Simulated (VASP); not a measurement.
Crystal: Cs3Pt.

```
Cs Pt
1.0
     5.77765    0.00000    0.00000
     0.00000    5.77765    0.00000
     0.00000    0.00000    5.77765
Cs Pt
3 1
Direct
  0.00000 0.00000 0.50000
  0.00000 0.50000 0.00000
  0.50000 0.00000 0.00000
  0.50000 0.50000 0.50000
```

- Program: VASP 6.6.1
- Task: relaxation of cell and atoms
- Functional: PBE
- Potentials or basis: VASP PAW PBE potentials, release 64 (Cs_sv, Pt)
- Cutoff: 500 eV
- k mesh: 4 × 4 × 4
- Occupations: fermi-dirac, width 0.1 eV
- Spin: no spin polarisation

At the start: pressure -0.4 GPa; volume 48.22 Å³/atom.

Where does the relaxation end?

Over 3 steps the energy falls by 2.8 meV/atom and the volume is 45.72 Å³/atom (-5.2 %); space group Pm-3m (No. 221, to 0.1 Å) before and after.

Step by step:
| step | energy change (eV) | largest force (eV/Å) | pressure (GPa) | volume (Å³) |
| --- | --- | --- | --- | --- |
| 1 | 0.0000 | 0.0000 | -0.36 | 192.87 |
| 2 | -0.0058 | 0.0000 | -0.26 | 189.85 |
| 3 | -0.0112 | 0.0000 | 0.02 | 182.87 |

Final structure:
```cif
data_structure
_symmetry_space_group_name_H-M 'P 1'
_symmetry_Int_Tables_number 1
_cell_length_a 5.6761
_cell_length_b 5.6761
_cell_length_c 5.6761
_cell_angle_alpha 90.000
_cell_angle_beta 90.000
_cell_angle_gamma 90.000
_cell_volume 182.87
loop_
_atom_site_label
_atom_site_type_symbol
_atom_site_fract_x
_atom_site_fract_y
_atom_site_fract_z
_atom_site_occupancy
Cs1 Cs 0.00000 0.00000 0.50000 1
Cs2 Cs 0.00000 0.50000 0.00000 1
Cs3 Cs 0.50000 0.00000 0.00000 1
Pt1 Pt 0.50000 0.50000 0.50000 1
```

Time and hardware: the PBE cell relaxation behind this (4 atoms in its input) took 2.2 min of wall time on one MPI rank of Intel Xeon (Emerald Rapids). Command: `mpirun -np 1 vasp_std > vasp.out`. The host was shared with other jobs.
